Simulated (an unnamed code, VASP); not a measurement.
# One calculation of PbW, two programs

```xyz
2
Lattice="0.0000 2.9375 2.9375 2.9375 0.0000 2.9375 2.9375 2.9375 0.0000" Properties=species:S:1:pos:R:3 pbc="T T T"
Pb    1.4688    1.4688    1.4688
W     0.0000    0.0000    0.0000
```

Change from the starting cell: species swapped into the GaP type (F-43m, No. 216).

Alike in both runs: task relaxation of cell and atoms; functional PBE; k mesh 6 × 6 × 6; occupations gaussian, width 0.1 eV; no spin polarisation.

```csv
,VASP,unnamed code
version,VASP 6.6.1,unnamed code
potentials or method,"VASP PAW PBE potentials, release 64 (Pb_d, W_sv), cutoff 600 eV","scalar-relativistic, plane waves, PAW"
valence electrons in the cell,28,28
```

The unnamed code gave:

* gap on the k mesh at the Fermi level, each at its own relaxed structure (eV): none
* relaxed volume (Å³/atom): 31.54
* relaxed cell length with the largest relative difference (Å): 4.468

Task: Which values does VASP return?

Result: gap on the k mesh at the Fermi level, each at its own relaxed structure (eV): none; relaxed volume (Å³/atom): 31.53; relaxed cell length with the largest relative difference (Å): 4.468.

A gap of «none» marks a metal or a gap that the smearing closes.

Spin-orbit coupling is off throughout. Noted on VASP's run: the volume moved by over 15 %.

Run times:

|  | VASP | unnamed code |
| --- | --- | --- |
| wall time | not given | 7.4 s |
| run on | 1 core | 1 thread |
| processor | Intel Xeon Platinum 8488C (Sapphire Rapids) | Arm Neoverse V2 |
| launch command | `mpirun -np 1 vasp_std > vasp.out` | `dft run input.yaml --threads 1 --pin off --max-ram 2560MiB --backend cpu --events-out ev --progress --plain --runs-dir out` |

Each time is that of a single run on a shared host, so it is rough. The unnamed code's time covers its whole relaxation, of 5 steps. The unnamed code was a development build.
